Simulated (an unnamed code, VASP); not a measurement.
## One calculation of AlAs, two programs

File INCAR:

```
ALGO = Normal ; EDIFF = 1E-6
ENCUT = 500 ; GGA = PE
GGA_COMPAT = False ; ISIF = 2
ISMEAR = 0 ; LASPH = True
LCHARG = False ; LREAL = False
LWAVE = False ; NBANDS = 11
NELM = 120 ; PREC = Accurate
SIGMA = 0.02
```

KPOINTS

```
k-points
0
Gamma
  8 8 8
```

Contents of POSCAR:

```
AlAs
1.0
    0.0000000000      2.8304000000      2.8304000000
    2.8304000000      0.0000000000      2.8304000000
    2.8304000000      2.8304000000      0.0000000000
As Al
1 1
Direct
    0.7500000000      0.7500000000      0.7500000000
    0.0000000000      0.0000000000      0.0000000000
```

File input.yaml:

```yaml
crystal:
  lattice:
    - [0.0, 2.8304, 2.8304]
    - [2.8304, 0.0, 2.8304]
    - [2.8304, 2.8304, 0.0]
  atoms:
    - { symbol: As, position: [0.75, 0.75, 0.75] }
    - { symbol: Al, position: [0.0, 0.0, 0.0] }
kpoints:
  mp_grid: { grid: [8, 8, 8] }
scf:
  occupations: { method: gaussian, width: 0.02 }
hamiltonian:
  xc: pbe
  pseudopotentials: { kind: all_electron, lapw: { basis_error: 0.001 } }
output:
  forces: true
  stress: true
  eigenvalues: true
```

Alike in both runs: task single point; functional PBE; k mesh 8 × 8 × 8; occupations gaussian, width 0.02 eV; no spin polarisation.

|  | VASP | unnamed code |
| --- | --- | --- |
| version | VASP 6.6.1 | unnamed code |
| potentials or method | VASP PAW PBE potentials, release 64 (As, Al), cutoff 500 eV | all-electron LAPW, scalar-relativistic |

VASP gave:

| Property | Result |
| --- | --- |
| gap on the k mesh at the Fermi level (eV) | 1.43 |
| least direct gap on the mesh (eV) | 2.06 |
| pressure (GPa) | 2.8 |

Which values does the unnamed code return?

gap on the k mesh at the Fermi level (eV): 1.44; least direct gap on the mesh (eV): 2.05; pressure (GPa): 2.6.

The unnamed code ran all-electron here, and VASP with PAW potentials.

How long it took:

|  | VASP | unnamed code |
| --- | --- | --- |
| wall time | not given | 8 s |
| run on | 1 core | 1 thread |
| processor | Intel Xeon Platinum 8488C (Sapphire Rapids) | Arm Neoverse V2 |
| launch command | `mpirun -np 1 vasp_std > vasp.out` | `dft run input.yaml --threads 1 --pin off --max-ram 3072MiB --backend cpu --events-out ev --progress --plain --runs-dir out` |

Each run was timed once on a shared host, so it is rough. A time includes anything else that the run computed. The unnamed code was a development build.
